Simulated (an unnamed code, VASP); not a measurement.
## Si in VASP and in the unnamed code

POSCAR

```
Si
1.0
    3.8200000000      0.0000000000      0.0000000000
   -1.9100000000      3.3082170425      0.0000000000
    0.0000000000      0.0000000000      6.3200000000
Si
4
Direct
    0.3333333333      0.6666666667      0.0000000000
    0.6666666667      0.3333333333      0.5000000000
    0.3333333333      0.6666666667      0.3740000000
    0.6666666667      0.3333333333      0.8740000000
```

Contents of INCAR.step1:

```
SYSTEM = Si
PREC = Accurate
ENCUT = 550
ISMEAR = 0
SIGMA = 0.02
LREAL = .FALSE.
LASPH = .TRUE.
NELM = 120
GGA = PE
ALGO = Normal
EDIFF = 1E-5
LWAVE = .TRUE.
LCHARG = .FALSE.
GGA_COMPAT = .FALSE.
IBRION = 2
ISIF = 3
EDIFFG = -0.005
NELMIN = 4
NSW = 100
```

The input INCAR.step2:

```
SYSTEM = Si
PREC = Accurate
ENCUT = 550
EDIFF = 1E-7
ISMEAR = 0
SIGMA = 0.02
LREAL = .FALSE.
LASPH = .TRUE.
NELM = 120
ALGO = Normal
ISIF = 3
LWAVE = .FALSE.
LCHARG = .FALSE.
METAGGA = R2SCAN
LMIXTAU = .TRUE.
IBRION = 2
NSW = 100
EDIFFG = -0.002
ISTART = 1
GGA_COMPAT = .FALSE.
NELMIN = 4
```

Contents of KPOINTS:

```
Automatic mesh
0
G
  12 12 6
  0 0 0
```

Input for the unnamed code:

```yaml
crystal:
  lattice:
    - [3.82, 0.0, 0.0]
    - [-1.91, 3.3082170425, 0.0]
    - [0.0, 0.0, 6.32]
  atoms:
    - { symbol: Si, position: [0.3333333333, 0.6666666667, 0.0] }
    - { symbol: Si, position: [0.6666666667, 0.3333333333, 0.5] }
    - { symbol: Si, position: [0.3333333333, 0.6666666667, 0.374] }
    - { symbol: Si, position: [0.6666666667, 0.3333333333, 0.874] }
basis:
  ecutwfc: 500
kpoints:
  mp_grid: { grid: [12, 12, 6] }
hamiltonian:
  xc: r2scan
  pseudopotentials: { kind: paw, paw: { folder: soft_1 } }
scf:
  occupations: { method: gaussian, width: 0.02 }
output:
  forces: true
  stress: true
  eigenvalues: true
  write_density: true
  write_potential: true
  elf: true
  volumetric_format: npy
relax:
  adjacent_minimum: "off"
  f_tol: 0.002
  max_steps: 80
  cell: { stress_tol: 0.02 }
```

Alike in both runs: task relaxation of cell and atoms; functional r2SCAN; k mesh 12 × 12 × 6; occupations gaussian, width 0.02 eV; no spin polarisation.

```csv
,VASP,unnamed code
version,VASP 6.6.1,unnamed code
potentials or method,"VASP PAW PBE potentials, release 64 (Si)","scalar-relativistic, plane waves, PAW"
plane-wave cutoff (eV),550,500
valence electrons in the cell,16,16
```

The unnamed code gave:

- gap on the k mesh at the Fermi level, each at its own relaxed structure (eV): 0.61
- relaxed volume (Å³/atom): 20.16
- relaxed length of the cell vector where the two differ most in proportion (Å): 6.342

Question: What did VASP give for the same quantities?

Answer: gap on the k mesh at the Fermi level, each at its own relaxed structure (eV): 0.62; relaxed volume (Å³/atom): 20.11; relaxed length of the cell vector where the two differ most in proportion (Å): 6.336.

VASP's potentials were made for PBE, not for r2SCAN.

How long it took:

|  | VASP | unnamed code |
| --- | --- | --- |
| wall time | not given | 26 s |
| run on | 1 core | 2 threads |
| processor | Intel Xeon 8259CL | Intel Xeon Platinum 8488C (Sapphire Rapids) |
| launch command | `mpirun -np 1 vasp_std > vasp.out` | `dft run input.yaml --threads 2 --pin off --max-ram 5120MiB --backend cpu --events-out ev --progress --plain --runs-dir out` |

Each time is that of a single run on a shared host, so it is rough. The unnamed code's time covers its whole relaxation, of 5 steps. The unnamed code was a development build. These times show the scale of the cost.
